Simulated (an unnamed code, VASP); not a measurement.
## Two plane-wave programs on ZnCd7S8

Contents of INCAR:

```
SYSTEM = ZnCd7S8
PREC = Accurate
ENCUT = 500
EDIFF = 1E-7
ISMEAR = 0
SIGMA = 0.02
LREAL = .FALSE.
LASPH = .TRUE.
NELM = 120
ALGO = Normal
ISIF = 3
LWAVE = .FALSE.
LCHARG = .FALSE.
GGA = PS
IBRION = 2
NSW = 100
EDIFFG = -0.005
GGA_COMPAT = .FALSE.
NELMIN = 4
KPAR = 4
```

File KPOINTS:

```
Automatic mesh
0
G
  4 6 6
  0 0 0
```

The input POSCAR:

```
ZnCd7S8
1.0
    0.0000000000      0.0000000000     -6.6444863193
    4.0800931099      7.0669285660      0.0000000000
    4.0800931099     -7.0669285660      0.0000000000
Zn Cd S
1 7 8
Direct
    0.0014108236      0.1666666667      0.3333333333
    0.0016569941      0.1688529233      0.8344264617
    0.0016569941      0.6655735383      0.3311470767
    0.0016569941      0.6655735383      0.8344264617
    0.4982657994      0.3297278144      0.6594556288
    0.4982657994      0.3297278144      0.1702721856
    0.5033370097      0.8333333333      0.6666666667
    0.4982657994      0.8405443712      0.1702721856
    0.6496453893      0.1666666667      0.3333333333
    0.6223124987      0.1695150761      0.8347575380
    0.6223124987      0.6652424620      0.3304849239
    0.6223124987      0.6652424620      0.8347575380
    0.1180335698      0.3239449627      0.6478899253
    0.1180335698      0.3239449627      0.1760550373
    0.1248001913      0.8333333333      0.6666666667
    0.1180335698      0.8521100747      0.1760550373
```

Input for the unnamed code:

```yaml
crystal:
  lattice:
    - [0.0, 0.0, -6.6444863193]
    - [4.0800931099, 7.066928566, 0.0]
    - [4.0800931099, -7.066928566, 0.0]
  atoms:
    - { symbol: Zn, position: [0.0014108236, 0.1666666667, 0.3333333333] }
    - { symbol: Cd, position: [0.0016569941, 0.1688529233, 0.8344264617] }
    - { symbol: Cd, position: [0.0016569941, 0.6655735383, 0.3311470767] }
    - { symbol: Cd, position: [0.0016569941, 0.6655735383, 0.8344264617] }
    - { symbol: Cd, position: [0.4982657994, 0.3297278144, 0.6594556288] }
    - { symbol: Cd, position: [0.4982657994, 0.3297278144, 0.1702721856] }
    - { symbol: Cd, position: [0.5033370097, 0.8333333333, 0.6666666667] }
    - { symbol: Cd, position: [0.4982657994, 0.8405443712, 0.1702721856] }
    - { symbol: S, position: [0.6496453893, 0.1666666667, 0.3333333333] }
    - { symbol: S, position: [0.6223124987, 0.1695150761, 0.834757538] }
    - { symbol: S, position: [0.6223124987, 0.665242462, 0.3304849239] }
    - { symbol: S, position: [0.6223124987, 0.665242462, 0.834757538] }
    - { symbol: S, position: [0.1180335698, 0.3239449627, 0.6478899253] }
    - { symbol: S, position: [0.1180335698, 0.3239449627, 0.1760550373] }
    - { symbol: S, position: [0.1248001913, 0.8333333333, 0.6666666667] }
    - { symbol: S, position: [0.1180335698, 0.8521100747, 0.1760550373] }
basis:
  ecutwfc: 420
kpoints:
  mp_grid: { grid: [4, 6, 6] }
hamiltonian:
  xc: pbesol
scf:
  occupations: { method: gaussian, width: 0.02 }
output:
  forces: true
  stress: true
  eigenvalues: true
  write_density: true
  write_potential: true
  elf: true
  volumetric_format: npy
relax:
  adjacent_minimum: "off"
  f_tol: 0.005
  max_steps: 80
  cell: { stress_tol: 0.05 }
```

Alike in both runs: task relaxation of cell and atoms; functional PBEsol; k mesh 4 × 6 × 6; occupations gaussian, width 0.02 eV; no spin polarisation.

|  | VASP | unnamed code |
| --- | --- | --- |
| version | VASP 6.6.1 | unnamed code |
| potentials or method | VASP PAW PBE potentials, release 64 (Zn, Cd, S) | scalar-relativistic, plane waves, PAW |
| plane-wave cutoff (eV) | 500 | 420 |
| valence electrons in the cell | 144 | 200 |

The unnamed code gave:

| Property | Result |
| --- | --- |
| gap on the k mesh at the Fermi level, each at its own relaxed structure (eV) | 1.16 |
| relaxed volume (Å³/atom) | 23.94 |
| relaxed length of the cell vector where the two differ most in proportion (Å) | 6.646 |

What did VASP give for the same quantities?

gap on the k mesh at the Fermi level, each at its own relaxed structure (eV): 1.15; relaxed volume (Å³/atom): 24.08; relaxed length of the cell vector where the two differ most in proportion (Å): 6.659.

VASP's potentials were made for PBE, not for PBEsol. VASP's potentials hold 144 valence electrons a cell and the unnamed code's 200, so a difference there can come from the potentials and not from the codes.

Time and hardware:

|  | unnamed code | VASP |
| --- | --- | --- |
| wall time | 82 s | not given |
| run on | 4 threads | 4 cores (one MPI rank each) |
| processor | Intel Xeon Platinum 8259CL (Skylake/Cascade Lake) | virtual AMD Turin |
| launch command | `dft run input.yaml --threads 4 --pin off --max-ram 10240MiB --backend cpu --events-out ev --progress --plain --runs-dir out` | `mpirun -np 4 vasp_std > vasp.out` |

Each run was timed once on a shared host, so it is rough. The unnamed code's time covers its whole relaxation, of 3 steps. The unnamed code was a development build. These times show the scale of the cost.
